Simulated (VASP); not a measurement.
A run of VASP 6.6.1 is set up as follows.

The input INCAR:

```
ALGO = Normal
EDIFF = 1E-6
ENCUT = 520
GGA = PE
ISIF = 2
ISMEAR = 0
LASPH = True
LCHARG = False
LREAL = False
LWAVE = False
NBANDS = 66
NELM = 100
PREC = Accurate
SIGMA = 0.15
```

KPOINTS

```
k-points
0
Gamma
  10 10 10
```

Contents of POSCAR:

```
Ge
1.0
    5.7610695419      0.0000000000      0.0000000000
    0.0000000000     -5.7610695419      0.0000000000
    0.0000000000      0.0000000000     -5.7610695419
Ge
8
Direct
    0.5000000000      0.0000000000      0.0000000000
    0.0000000000      0.5000000000      0.0000000000
    0.0000000000      0.0000000000      0.5000000000
    0.5000000000      0.5000000000      0.5000000000
    0.7500000000      0.7500000000      0.7500000000
    0.2500000000      0.2500000000      0.7500000000
    0.2500000000      0.7500000000      0.2500000000
    0.7500000000      0.2500000000      0.2500000000
```

Potentials or basis: VASP PAW PBE potentials, release 64 (Ge_d).

Launch:

```bash
$ cat potpaw_PBE.64/Ge_d/POTCAR > POTCAR
$ mpirun -np 1 vasp_std > vasp.out
```

Question: Estimate the pressure.

Answer: 0.0 GPa.

Question: Estimate the band gap on the k mesh.

Answer: Zero (filled and empty bands touch).

Caveat: semilocal functionals underestimate gaps, and a narrow one can read as zero.

Timing: the PBE single point behind this (8 atoms in its input) took 7.2 min of wall time on one MPI rank of Intel Xeon 6975P-C (Granite Rapids). The host was shared with other jobs.
